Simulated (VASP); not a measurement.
Here is a VASP 6.6.1 calculation.

Contents of INCAR:

```
SYSTEM = SrAsO3
PREC = Accurate ; ENCUT = 600
EDIFF = 1E-6 ; ISMEAR = -1
SIGMA = 0.2 ; LREAL = .FALSE.
LASPH = .TRUE. ; NELM = 120
ALGO = Normal ; ISIF = 2
LWAVE = .FALSE. ; LCHARG = .FALSE.
GGA = CA ; NBANDS = 24
GGA_COMPAT = .FALSE.
```

The input KPOINTS:

```
regular mesh
0
G
  4 4 4
  0 0 0
```

Contents of POSCAR:

```
SrAsO3
1.0
    3.9209132766      0.0268451084      0.1191307843
    0.0268451084      4.0876145115      0.0874138228
    0.1191307843      0.0874138228      3.9696118407
Sr As O
1 1 3
Direct
    0.0175100000      0.0176800000      0.9953700000
    0.4745800000      0.4837400000      0.5011700000
    0.4924300000      0.5025700000      0.9945300000
    0.4926000000      0.0174500000      0.4841400000
    0.0265800000      0.4756600000      0.4917000000
```

Potentials or basis: VASP PAW LDA potentials, release 64 (Sr_sv, As, O).

Command:

```console
$ cat potpaw_LDA.64/Sr_sv/POTCAR potpaw_LDA.64/As/POTCAR potpaw_LDA.64/O/POTCAR > POTCAR
$ mpirun -np 1 vasp_std > vasp.out
```

Question: What does it give for the largest force?

Answer: 1.235 eV/Å.

Question: Estimate the band gap on the k mesh.

Answer: Zero (an odd number of electrons rules out a gap without spin polarisation).

Question: Predict the pressure.

Answer: -6.4 GPa.

Stress tensor (GPa, compression positive):
```
  0.39  -1.41  -5.35
 -1.41 -10.61  -4.28
 -5.35  -4.28  -8.89
```

Caveat: the k points lie up to 0.40 Å⁻¹ apart, too coarse for converged energies and pressures of a metal; an odd number of electrons without spin polarisation forces a metal; a magnetic or distorted state may lie lower.

Timing: the LDA single point behind this (5 atoms in its input) took 76 s (wall time) on one MPI rank of Intel Xeon 8481C. The host was shared with other jobs.
